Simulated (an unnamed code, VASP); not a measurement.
## One calculation of TiO2, two programs

```
CELL_PARAMETERS angstrom
2.61764 -2.61765 -0.02117
2.61764 2.61765 -0.02117
-2.58234 0.00000 5.09261
ATOMIC_POSITIONS crystal
Ti 0.12499 0.87501 0.25000
Ti 0.87501 0.12499 0.75000
O 0.33113 0.08113 0.66227
O 0.66887 0.91887 0.33773
O 0.91887 0.66887 0.83773
O 0.08113 0.33113 0.16227
```

Change from the starting cell: strain -0.025 along x and y, +0.050 along z, atoms carried along.

Alike in both runs: task single point; functional r2SCAN; k mesh 6 × 6 × 6; occupations gaussian, width 0.05 eV; no spin polarisation; Hubbard terms Ti d U = 4.0 eV.

|  | VASP | unnamed code |
| --- | --- | --- |
| version | VASP 6.6.1 | unnamed code |
| potentials or method | VASP PAW PBE potentials, release 64 (Ti_sv, O) | scalar-relativistic, plane waves, PAW |
| plane-wave cutoff (eV) | 520 | 500 |
| valence electrons in the cell | 48 | 48 |

|  | VASP | unnamed code | unnamed code less VASP |
| --- | --- | --- | --- |
| gap on the k mesh at the Fermi level (eV) | 3.32 | 3.19 | -0.121 |
| least direct gap on the mesh (eV) | 3.66 | 3.54 | -0.125 |
| pressure (GPa) | 6.7 | 1.5 | -5.19 |
| traceless stress, the component that is largest in VASP (GPa) | -13.30 | -11.01 | +2.292 |
| rms of the force components (eV/Å) | 0.327 | 0.359 | +0.0319 |

VASP's potentials were made for PBE, not for r2SCAN. The programs project onto different local orbitals, so the same U acts differently, and such runs can settle in different states. Atom by atom the forces differ by 0.032 eV/Å (rms over components).

How long it took:

|  | VASP | unnamed code |
| --- | --- | --- |
| wall time | not given | 13 s |
| run on | 1 core | 2 threads |
| processor | virtual AMD Turin | Arm Neoverse V2 |
| launch command | `mpirun -np 1 vasp_std > vasp.out` | `dft run input.yaml --threads 2 --pin off --max-ram 5120MiB --backend cpu --events-out ev --progress --plain --runs-dir out` |

Each time is that of a single run on a shared host, so it is rough. A run may also have computed things that aren't shown. The unnamed code was a development build.
